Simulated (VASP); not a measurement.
A run of VASP 6.6.1:

The input INCAR:

```
PREC     = Accurate       # precision mode
ENCUT    = 520            # plane-wave cutoff, eV
EDIFF    = 1E-7           # SCF threshold, eV
ISMEAR   = 0              # smearing method
SIGMA    = 0.02           # smearing width, eV
LREAL    = F              # projectors in reciprocal space
LASPH    = T              # aspherical terms in the spheres
NELM     = 60             # most SCF steps
ALGO     = Normal         # electronic algorithm
ISIF     = 2              # what is computed and relaxed
LWAVE    = F              # write WAVECAR
LCHARG   = F              # write CHGCAR
GGA      = PS             # functional
NBANDS   = 28             # bands
```

The input KPOINTS:

```
Automatic mesh
0
Gamma
  8 8 8
```

POSCAR

```
BaTiO3
1.0
    3.9698693310      0.0000000000      0.0000000000
    0.0000000000      3.9698693310      0.0000000000
    0.0000000000      0.0000000000      3.9301706377
Ba Ti O
1 1 3
Direct
    0.5000000000      0.5000000000      0.5000000000
    0.0000000000      0.0000000000      0.0000000000
    0.5000000000      0.0000000000      0.0000000000
    0.0000000000      0.5000000000      0.0000000000
    0.0000000000      0.0000000000      0.5000000000
```

Potentials or basis: VASP PAW PBE potentials, release 64 (Ba_sv, Ti_sv, O).

Launch:

```bash
$ cat potpaw_PBE.64/Ba_sv/POTCAR potpaw_PBE.64/Ti_sv/POTCAR potpaw_PBE.64/O/POTCAR > POTCAR
$ mpirun -np 1 vasp_std > vasp.out
```

Hardware: 1 thread of Intel(R) Xeon(R) 6975P-C (Granite Rapids) (shared host).

How long does it take, and how much memory?

Wall time 57 s on 1 thread of Intel(R) Xeon(R) 6975P-C (Granite Rapids) (shared host), peak memory 0.26 GiB. Counts: scf iterations 17, k points 75.
